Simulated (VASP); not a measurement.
# W in VASP: further runs, part 2 of 2

VASP 6.6.1.

## Step 3: Single point, PBE

INCAR

```
SYSTEM = W
ALGO = Normal
DIPOL = 0.5 0.5 0.500
EDIFF = 1E-6
ENCUT = 520
GGA = PE
IDIPOL = 3
ISIF = 2
ISMEAR = -1
LASPH = .TRUE.
LCHARG = .FALSE.
LDIPOL = .TRUE.
LREAL = .FALSE.
LWAVE = .FALSE.
NBANDS = 58
NELM = 80
PREC = Accurate
SIGMA = 0.08
```

KPOINTS

```
k-points
0
G
  11 11 1
  0 0 0
```

POSCAR

```
W
1.0
    3.1834185694      0.0000000000      0.0000000000
    0.0000000000      3.1834185694      0.0000000000
    0.0000000000      0.0000000000     25.5503000000
W
7
Direct
    0.0000000000      0.0000000000      0.3192541729
    0.5000000000      0.5000000000      0.3745819726
    0.0000000000      0.0000000000      0.4382591146
    0.5000000000      0.5000000000      0.4999999999
    0.0000000000      0.0000000000      0.5617408847
    0.5000000000      0.5000000000      0.6254180276
    0.0000000000      0.0000000000      0.6807458277
```

Potentials or basis: VASP PAW PBE potentials, release 64 (W_sv).

The run is started by

```console
$ cat potpaw_PBE.64/W_sv/POTCAR > POTCAR
$ mpirun -np 1 vasp_std > vasp.out
```

OUTCAR:

```text
SYSTEM = W
   EDIFF = 1E-6
   ENCUT = 520
   GGA = PE
   ISIF = 2
   ISMEAR = -1
   LASPH = .TRUE.
   LREAL = .FALSE.
   NELM = 80
   PREC = Accurate

 ion  position               nearest neighbor table
   1  0.000  0.000  0.319-   2 2.66   2 2.66   2 2.66   2 2.66   3 3.04
   2  0.500  0.500  0.375-   1 2.66   1 2.66   1 2.66   1 2.66   3 2.78   3 2.78   3 2.78   3 2.78
                             4 3.20
   3  0.000  0.000  0.438-   4 2.75   4 2.75   4 2.75   4 2.75   2 2.78   2 2.78   2 2.78   2 2.78
                             1 3.04   5 3.15
   4  0.500  0.500  0.500-   5 2.75   5 2.75   5 2.75   5 2.75   3 2.75   3 2.75   3 2.75   3 2.75
                             2 3.20   6 3.20
   5  0.000  0.000  0.562-   4 2.75   4 2.75   4 2.75   4 2.75   6 2.78   6 2.78   6 2.78   6 2.78
                             7 3.04   3 3.15
   6  0.500  0.500  0.625-   7 2.66   7 2.66   7 2.66   7 2.66   5 2.78   5 2.78   5 2.78   5 2.78
                             4 3.20
   7  0.000  0.000  0.681-   6 2.66   6 2.66   6 2.66   6 2.66   5 3.04

  LATTYP: Found a simple tetragonal cell.
 ALAT       =     3.1834185694
 C/A-ratio  =     8.0260573478

  Lattice vectors:

 A1 = (   3.1834185694,   0.0000000000,   0.0000000000)
 A2 = (   0.0000000000,   3.1834185694,   0.0000000000)
 A3 = (   0.0000000000,   0.0000000000,  25.5503000000)

Analysis of symmetry for initial positions (statically):
=====================================================================
 Subroutine PRICEL returns:
 Original cell was already a primitive cell.

 Routine SETGRP: Setting up the symmetry group for a
 simple tetragonal supercell.

 Subroutine GETGRP returns: Found 16 space group operations
 (whereof 16 operations were pure point group operations)
 out of a pool of 16 trial point group operations.

The static configuration has the point symmetry D_4h.

Analysis of symmetry for dynamics (positions and initial velocities):
=====================================================================
 Subroutine PRICEL returns:
 Original cell was already a primitive cell.

 Routine SETGRP: Setting up the symmetry group for a
 simple tetragonal supercell.

 Subroutine GETGRP returns: Found 16 space group operations
 (whereof 16 operations were pure point group operations)
 out of a pool of 16 trial point group operations.

The dynamic configuration has the point symmetry D_4h.

 Subroutine INISYM returns: Found 16 space group operations
 (whereof 16 operations are pure point group operations),
 and found     1 'primitive' translations

----------------------------------------------------------------------------------------

                                     Primitive cell

  volume of cell :     258.9307

  direct lattice vectors                    reciprocal lattice vectors
     3.183418569  0.000000000  0.000000000     0.314127715  0.000000000  0.000000000
     0.000000000  3.183418569  0.000000000     0.000000000  0.314127715  0.000000000
     0.000000000  0.000000000 25.550300000     0.000000000  0.000000000  0.039138484

  length of vectors
     3.183418569  3.183418569 25.550300000     0.314127715  0.314127715  0.039138484

  position of ions in fractional coordinates (direct lattice)
     0.000000000  0.000000000  0.319254173
     0.500000000  0.500000000  0.374581973
     0.000000000  0.000000000  0.438259115
     0.500000000  0.500000000  0.500000000
     0.000000000  0.000000000  0.561740885
[... 64 lines left out ...]
   total plane-waves  NPLWV = 110592
   dimension x,y,z NGX =    24 NGY =   24 NGZ =  192
   dimension x,y,z NGXF=    48 NGYF=   48 NGZF=  384
   ions per type =               7
   NGX,Y,Z   is equivalent  to a cutoff of  12.53, 12.53, 12.49 a.u.
   NGXF,Y,Z  is equivalent  to a cutoff of  25.07, 25.07, 24.99 a.u.
 SYSTEM =  W
   PREC   = accura    normal or accurate (medium, high low for compatibility)
   ISTART =      0    job   : 0-new  1-cont  2-samecut
   ICHARG =      2    charge: 1-file 2-atom 10-const
   ISPIN  =      1    spin polarized calculation?
   LNONCOLLINEAR =      F non collinear calculations
   LSORBIT =      F    spin-orbit coupling
   LASPH  =      T    aspherical Exc in radial PAW
   ENCUT  =  520.0 eV  38.22 Ry    6.18 a.u.   5.92  5.92 47.51*2*pi/ulx,y,z
   NELM   =     80;   NELMIN=  2; NELMDL= -5     # of ELM steps
   EDIFF  = 0.1E-05   stopping-criterion for ELM
   LREAL  =      F    real-space projection
   EDIFFG = 0.1E-04   stopping-criterion for IOM
   NSW    =      0    number of steps for IOM
   IBRION =     -1    ionic relax: 0-MD 1-quasi-New 2-CG
   NFREE  =      0    steps in history (QN), initial steepest desc. (CG)
   ISIF   =      2    stress and relaxation
   ISYM   =      2    0-nonsym 1-usesym 2-fastsym
   POTIM  = 0.5000    time-step for ionic-motion
   TEBEG  =    0.0;   TEEND  =   0.0 temperature during run
   PSTRESS=    0.0 pullay stress
   NELECT =      98.0000    total number of electrons
   NUPDOWN=      -1.0000    fix difference up-down
   EMIN   =  10.00;   EMAX   =-10.00  energy-range for DOS
   EFERMI =   0.00;   METHOD = LEGACY
   ISMEAR =    -1;   SIGMA  =   0.08  broadening in eV -4-tet -1-fermi 0-gaus
   EFERMI_NEDOS =   21; number of points for ismear=-14 and -15
   IALGO  =     38    algorithm
   IMIX   =      4    mixing-type and parameters
     AMIX     =   0.40;   BMIX     =  1.00
     AMIX_MAG =   1.60;   BMIX_MAG =  1.00
  volume/ion in A,a.u.               =      36.99       249.62
  Fermi-wavevector in a.u.,A,eV,Ry     =   1.184193  2.237800 19.079616  1.402312
  Thomas-Fermi vector in A             =   2.320412
   LORBIT       =      0    0 simple, 1 ext, 2 COOP (PROOUT), +10 PAW based schemes
   GGA     = PE    functional components
   LHFCALC =     F    Hartree Fock is set to
   AEXX    =    0.0000 exact exchange contribution
   IVDW    =     0    specifies the selected vdW correction
   LEPSILON=     F    determine dielectric tensor
   LRPA    =     F    only Hartree local field effects (RPA)
 non-spin polarized calculation
  energy-cutoff  :      520.00
  volume of cell :      258.93
 maximum number of plane-waves:      7048
 NGX is ok and might be reduce to    24

 number of electron      97.9999985 magnetization

 dipolmoment           0.000000      0.000000      0.000000 electrons x Angstroem

 Free energy of the ion-electron system (eV)
  ---------------------------------------------------
  ext. energy  EPLUGINS =         0.00000000
  ---------------------------------------------------
  free energy    TOTEN  =       -85.68715068 eV

  energy without entropy =      -85.57030483  energy(sigma->0) =      -85.62872776

 E-fermi :   2.5862     XC(G=0):  -6.7860

 val. band max:        2.5843796881   @ k =   0.3636   0.0909   0.0000
 cond. band min:       2.6378746022   @ k =   0.0909   0.0909   0.0000
 fundamental gap:      0.0534949141
 Fermi energy:         2.5861762419

 k-point     1 :       0.0000    0.0000    0.0000
  band No.  band energies     occupation
      1     -71.5268      2.00000
      2     -71.4973      2.00000
      3     -71.3166      2.00000
      4     -71.3123      2.00000
      5     -71.2589      2.00000
      6     -71.1459      2.00000
[... 1270 lines left out ...]
     57       5.6189      0.00000
     58       5.7245      0.00000

------------------------ aborting loop because EDIFF is reached ----------------------------------------

 vacuum level on the upper side and lower side of the slab       (xc-potential included)        -0.167        -0.167

  FORCE on cell =-STRESS in cart. coord.  units (eV):
  Direction    XX          YY          ZZ          XY          YZ          ZX
  --------------------------------------------------------------------------------------
  -------------------------------------------------------------------------------------
  Total       -3.1411292     -3.1411292      0.3220419      0.0000000      0.0000000      0.0000000
  in kB      -19.4362686    -19.4362686      1.9926887      0.0000000      0.0000000      0.0000000
  external PRESSURE =     -12.2932828 kB  Pullay stress =       0.0000000 kB

 VOLUME and BASIS-vectors are now :
 -----------------------------------------------------------------------------
  energy-cutoff  :      520.00
  volume of cell :      258.93
      direct lattice vectors                 reciprocal lattice vectors
     3.183418569  0.000000000  0.000000000     0.314127715  0.000000000  0.000000000
     0.000000000  3.183418569  0.000000000     0.000000000  0.314127715  0.000000000
     0.000000000  0.000000000 25.550300000     0.000000000  0.000000000  0.039138484

 POSITION                                       TOTAL-FORCE (eV/Angst)
 -----------------------------------------------------------------------------------
      0.00000      0.00000      8.15704         0.000000     -0.000000     -0.045039
      1.59171      1.59171      9.57068         0.000000     -0.000000      0.000527
      0.00000      0.00000     11.19765        -0.000000      0.000000      0.002334
      1.59171      1.59171     12.77515        -0.000000     -0.000000      0.000000
      0.00000      0.00000     14.35265        -0.000000      0.000000     -0.002334
      1.59171      1.59171     15.97962        -0.000000      0.000000     -0.000527
      0.00000      0.00000     17.39326        -0.000000      0.000000      0.045039
 -----------------------------------------------------------------------------------
    total drift:                                0.000000      0.000000      0.000001

  FREE ENERGIE OF THE ION-ELECTRON SYSTEM (eV)
  ---------------------------------------------------
  free  energy   TOTEN  =       -85.6871506833 eV

  energy  without entropy=      -85.5703048268  energy(sigma->0) =      -85.62872776

 vacuum level on the upper side and lower side of the slab         6.562         6.562
```

Run time: 13 min. Hardware: 1 thread of Intel Xeon Platinum 8259CL at 2.50GHz (Skylake/Cascade Lake), shared host; peak memory 0.45 GiB.

Results:

```
Free energy            : -85.6872 eV
Largest force          : 0.045 eV/Å
Band gap on the k mesh : zero (bands 49 and 50 overlap by 1.80 eV)
```

Forces in eV/Å, atoms in the order of the input:
```
W    0.000  0.000 -0.045
W    0.000  0.000  0.001
W    0.000  0.000  0.002
W    0.000  0.000  0.000
W    0.000  0.000 -0.002
W    0.000  0.000 -0.001
W    0.000  0.000  0.045
```

Levels at points of the mesh, in eV from the Fermi level:
| k point | band 47 | band 48 | band 49 | band 50 | band 51 | band 52 |
| --- | --- | --- | --- | --- | --- | --- |
| (0.00, 0.00, 0.00) | -0.55 | -0.51 | -0.27 | -0.22 | -0.05 | -0.05 |

Caveat: spin-orbit coupling is left out, which moves the levels of the heavy elements.

The gap in the log of VASP goes by the Fermi energy; the results here count the filled bands.